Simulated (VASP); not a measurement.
Set up this calculation in VASP 6.6.1, as the native input.

* Task: single point
* Functional: PBE
* Dispersion: D3(BJ)
* Potentials or basis: VASP PAW PBE potentials, release 64 (Ta_pv)
* Cutoff: 400 eV
* k mesh: 10 × 10 × 1
* Occupations: methfessel-paxton, width 0.1 eV
* Spin: no spin polarisation
* Dipole correction: yes
* Further INCAR settings: ALGO = Normal; EDIFF = 1e-06; NBANDS = 30; NELMDL = -8

The structure of Ta lies in POSCAR:

```
Ta
1.0
    3.3821397276      0.0000000000      0.0000000000
    0.0000000000      3.3821397276      0.0000000000
    0.0000000000      0.0000000000     26.3278963968
Ta
4
Direct
    0.0000000000      0.0000000000      0.5875314044
    0.5000000000      0.5000000000      0.6419621585
    1.0000000000      0.0000000000      0.7054111549
    0.5000000000      0.5000000000      0.7581911391
```

These files were run (other wordings do the same):

INCAR

```
SYSTEM = Ta
ALGO = Normal ; DIPOL = 0.5 0.5 0.673
EDIFF = 1E-6 ; ENCUT = 400
GGA = PE ; GGA_COMPAT = .FALSE.
IDIPOL = 3 ; ISIF = 2
ISMEAR = 1 ; IVDW = 12
LASPH = .TRUE. ; LCHARG = .FALSE.
LDIPOL = .TRUE. ; LREAL = .FALSE.
LWAVE = .FALSE. ; NBANDS = 30
NELM = 120 ; NELMDL = -8
PREC = Accurate ; SIGMA = 0.1
```

KPOINTS

```
k-points
0
G
  10 10 1
  0 0 0
```

Potentials or basis: VASP PAW PBE potentials, release 64 (Ta_pv).

Command:

```console
$ cat potpaw_PBE.64/Ta_pv/POTCAR > POTCAR
$ mpirun -np 1 vasp_std > vasp.out
```

Results of the run:

| Quantity | Value |
| --- | --- |
| Largest force | 0.419 eV/Å |
| Band gap on the k mesh | zero (bands 22 and 23 overlap by 0.86 eV) |
| Dispersion energy per atom | -0.393 eV |

Caveat: spin-orbit coupling is left out, which moves the levels of the heavy elements.

It took 6.2 min on 1 thread of Intel(R) Xeon(R) Processor (Emerald Rapids), with other jobs on the host, peak memory 0.35 GiB.
